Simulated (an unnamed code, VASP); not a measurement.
# Two plane-wave programs on Ta2NbO2

INCAR

```
SYSTEM = Ta2NbO2
ALGO = Normal ; EDIFF = 1E-6
EDIFFG = -0.04 ; ENCUT = 600
GGA = PE ; IBRION = 2
ISIF = 3 ; ISMEAR = 0
LASPH = .True. ; LCHARG = .False.
LREAL = .False. ; LWAVE = .False.
NELM = 80 ; NSW = 90
PREC = Accurate ; SIGMA = 0.1
```

The input KPOINTS:

```
k-points
0
Gamma
  6 6 4
  0 0 0
```

The input POSCAR:

```
Ta2NbO2
1.0
    4.4021493500      0.0000000000      0.0000000000
   -2.2010746700      3.8123731700      0.0000000000
    0.0000000000      0.0000000000      4.7414765200
Ta Nb O
2 1 2
Direct
    0.0000000000      0.0000000000      0.5000000000
    0.0000000000      0.0000000000      0.0000000000
    0.3333333300      0.6666666700      0.0000000000
    0.3333333300      0.6666666700      0.3657937400
    0.3333333300      0.6666666700      0.6342062600
```

Input for the unnamed code:

```yaml
crystal:
  lattice:
    - [4.40214935, 0.0, 0.0]
    - [-2.20107467, 3.81237317, 0.0]
    - [0.0, 0.0, 4.74147652]
  atoms:
    - { symbol: Ta, position: [0.0, 0.0, 0.5] }
    - { symbol: Ta, position: [0.0, 0.0, 0.0] }
    - { symbol: Nb, position: [0.33333333, 0.66666667, 0.0] }
    - { symbol: O, position: [0.33333333, 0.66666667, 0.36579374] }
    - { symbol: O, position: [0.33333333, 0.66666667, 0.63420626] }
basis:
  ecutwfc: 420
kpoints:
  mp_grid: { grid: [6, 6, 4] }
hamiltonian:
  xc: pbe
scf:
  occupations: { method: gaussian, width: 0.1 }
  lower_state_search: "off"
output:
  forces: true
  stress: true
  eigenvalues: true
relax:
  adjacent_minimum: "off"
  f_tol: 0.04
  max_steps: 70
  cell: { stress_tol: 0.4 }
```

Alike in both runs: task relaxation of cell and atoms; functional PBE; k mesh 6 × 6 × 4; occupations gaussian, width 0.1 eV; no spin polarisation.

```csv
,VASP,unnamed code
version,VASP 6.6.1,unnamed code
potentials or method,"VASP PAW PBE potentials, release 64 (Ta_pv, Nb_sv, O), cutoff 600 eV","scalar-relativistic, plane waves, PAW"
valence electrons in the cell,47,51
```

The unnamed code gave:

```
gap on the k mesh at the Fermi level, each at its own relaxed structure (eV) : none
relaxed volume (Å³/atom)                                                     : 19.09
relaxed cell length with the largest relative difference (Å)                 : 6.089
```

Question: Which values does VASP return?

Answer: gap on the k mesh at the Fermi level, each at its own relaxed structure (eV): none; relaxed volume (Å³/atom): 19.00; relaxed cell length with the largest relative difference (Å): 6.061.

A gap of «none» marks a metal or a gap that the smearing closes. VASP's potentials hold 47 valence electrons a cell and the unnamed code's 51, so a difference there can come from the potentials and not from the codes.

Neither program's run includes spin-orbit coupling. Noted on VASP's run: the volume moved by over 15 %.

How long it took:

- unnamed code: 94 s of wall time on 1 thread of an Intel Xeon Platinum 8223CL (Skylake/Cascade Lake), started by `dft run input.yaml --threads 1 --pin off --max-ram 2560MiB --backend cpu --events-out ev --progress --plain --runs-dir out`.

Each run was timed once on a shared host, so it is rough. The unnamed code's time covers its whole relaxation, of 18 steps. The unnamed code was a development build. These times show the scale of the cost.
